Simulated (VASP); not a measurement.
SiB4:

```xyz
5
Lattice="-2.2938 2.2938 2.2938 2.2938 -2.2938 2.2938 2.2938 2.2938 -2.2938" Properties=species:S:1:pos:R:3 pbc="T T T"
Si    0.0000    0.0000    0.0000
B     1.1469    1.1469    1.1469
B     1.1469    1.1469   -1.1469
B     1.1469   -1.1469    1.1469
B    -1.1469    1.1469    1.1469
```

The cell was generated, and may not be a known phase.

- Program: VASP 6.6.1
- Task: relaxation of cell and atoms
- Functional: PBE
- Potentials or basis: VASP PAW PBE potentials, release 64 (Si, B)
- Cutoff: 500 eV
- k mesh: 6 × 6 × 6
- Occupations: gaussian, width 0.1 eV
- Spin: no spin polarisation

At the start: pressure -5.2 GPa; volume 9.65 Å³/atom.

Task: How do energy, volume and symmetry change on relaxing?

Result: Over 3 steps the energy falls by 5.2 meV/atom and the volume is 9.34 Å³/atom (-3.2 %); space group Im-3m (No. 229, to 0.1 Å) before and after.

The path:
```
step  energy change (eV)  largest force (eV/Å)  pressure (GPa)  volume (Å³)
   1              0.0000                0.0000           -5.25        48.27
   2             -0.0214                0.0000            2.39        46.10
   3             -0.0261                0.0000            0.01        46.72
```

Final structure:
```
CELL_PARAMETERS angstrom
-2.26895 2.26895 2.26895
2.26895 -2.26895 2.26895
2.26895 2.26895 -2.26895
ATOMIC_POSITIONS crystal
Si 0.00000 0.00000 0.00000
B 0.50000 0.50000 0.50000
B 0.00000 0.00000 0.50000
B 0.00000 0.50000 0.00000
B 0.50000 0.00000 0.00000
```

The PBE cell relaxation behind this (5 atoms in its input) needed 43 s of wall time on one MPI rank of Intel Xeon 8481C. Command: `mpirun -np 1 vasp_std > vasp.out`. The host was shared with other jobs, which can slow a run.
